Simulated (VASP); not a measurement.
A run of VASP 6.6.1:

Contents of INCAR:

```
SYSTEM = Nb3C5
PREC = Accurate
ENCUT = 520
EDIFF = 1E-6
ISMEAR = 0
SIGMA = 0.1
LREAL = Auto
LASPH = .TRUE.
NELM = 100
ALGO = Normal
ISIF = 2
LWAVE = .FALSE.
LCHARG = .FALSE.
GGA = PE
NBANDS = 73
```

The input KPOINTS:

```
regular mesh
0
G
  8 8 4
  0 0 0
```

Contents of POSCAR:

```
Nb3C5
1.0
    2.1103713408     -5.4106217227      0.0000000000
    2.1103713408      5.4106217227      0.0000000000
    0.0000000000      0.0000000000      9.7646997211
Nb C
6 10
Direct
    0.1509167651      0.8490832349      0.4629451023
    0.1509167651      0.8490832349      0.0370548977
    0.7281083237      0.2718916763      0.2500000000
    0.8490832349      0.1509167651      0.5370548977
    0.8490832349      0.1509167651      0.9629451023
    0.2718916763      0.7281083237      0.7500000000
    0.9270099956      0.0729900044      0.3167834487
    0.6672434371      0.3327565629      0.4578418687
    0.9270099956      0.0729900044      0.1832165513
    0.6672434371      0.3327565629      0.0421581313
    0.0729900044      0.9270099956      0.6832165513
    0.3327565629      0.6672434371      0.5421581313
    0.0729900044      0.9270099956      0.8167834487
    0.3327565629      0.6672434371      0.9578418687
    0.1860181718      0.8139818282      0.2500000000
    0.8139818282      0.1860181718      0.7500000000
```

Potentials or basis: VASP PAW PBE potentials, release 64 (Nb_sv, C).

The run is started by

```bash
$ cat potpaw_PBE.64/Nb_sv/POTCAR potpaw_PBE.64/C/POTCAR > POTCAR
$ mpirun -np 1 vasp_std > vasp.out
```

Hardware: 1 thread of Intel(R) Xeon(R) 6975P-C (Granite Rapids), with other jobs on the host.

Question: How long does it take, and how much memory?

Answer: Run time: 33 min on 1 thread of Intel(R) Xeon(R) 6975P-C (Granite Rapids) (shared host), peak memory 0.82 GiB. Counts: scf iterations 17, k points 63.
